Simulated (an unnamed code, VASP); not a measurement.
## One calculation of HfIn4SiO6, two programs

```
CELL_PARAMETERS angstrom
5.27743 0.00000 0.00000
-2.63872 4.57039 0.00000
0.00000 0.00000 10.55905
ATOMIC_POSITIONS crystal
Hf 0.00000 0.00000 0.00000
In 0.33333 0.66667 0.30446
In 0.33333 0.66667 0.69554
In 0.66667 0.33333 0.78919
In 0.66667 0.33333 0.21081
Si 0.33333 0.66667 0.00000
O 0.30634 0.37162 0.89972
O 0.62838 0.69366 0.10028
O 0.62838 0.93471 0.89972
O 0.06529 0.37162 0.10028
O 0.06529 0.69366 0.89972
O 0.30634 0.93471 0.10028
```

Alike in both runs: task single point; functional PBE; k mesh 6 × 6 × 3; occupations fermi-dirac, width 0.05 eV; no spin polarisation.

|  | VASP | unnamed code |
| --- | --- | --- |
| version | VASP 6.6.1 | unnamed code |
| potentials or method | VASP PAW PBE potentials, release 64 (Hf_pv, In_d, Si, O) | SPMS NC |
| plane-wave cutoff (eV) | 520 | 1034 |
| valence electrons in the cell | 102 | 104 |

The unnamed code gave:

```
pressure (GPa)                                                : -0.3
traceless stress, the component that is largest in VASP (GPa) : 0.06
rms of the force components (eV/Å)                            : 0.046
```

Which values does VASP return?

Pressure (GPa): -0.4; traceless stress, the component that is largest in VASP (GPa): 0.16; rms of the force components (eV/Å): 0.061.

Atom by atom the forces differ by 0.028 eV/Å (rms over components). VASP's potentials hold 102 valence electrons a cell and the unnamed code's 104, so a difference there can come from the potentials and not from the codes.

Neither program's run includes spin-orbit coupling.

How long it took:

|  | VASP | unnamed code |
| --- | --- | --- |
| wall time | not given | 11 s |
| run on | 1 core | 8 threads |
| processor | Intel Xeon Platinum 8259CL (Skylake/Cascade Lake) | Arm Neoverse V2 |
| launch command | `mpirun -np 1 vasp_std > vasp.out` | `dft run input.yaml --threads 8 --pin off --max-ram 20480MiB --backend cpu --events-out ev --progress --plain --runs-dir out` |

Each run was timed once on a host shared with other jobs, which can slow it. A time includes anything else that the run computed. The unnamed code was a development build. These times show the scale of the cost.
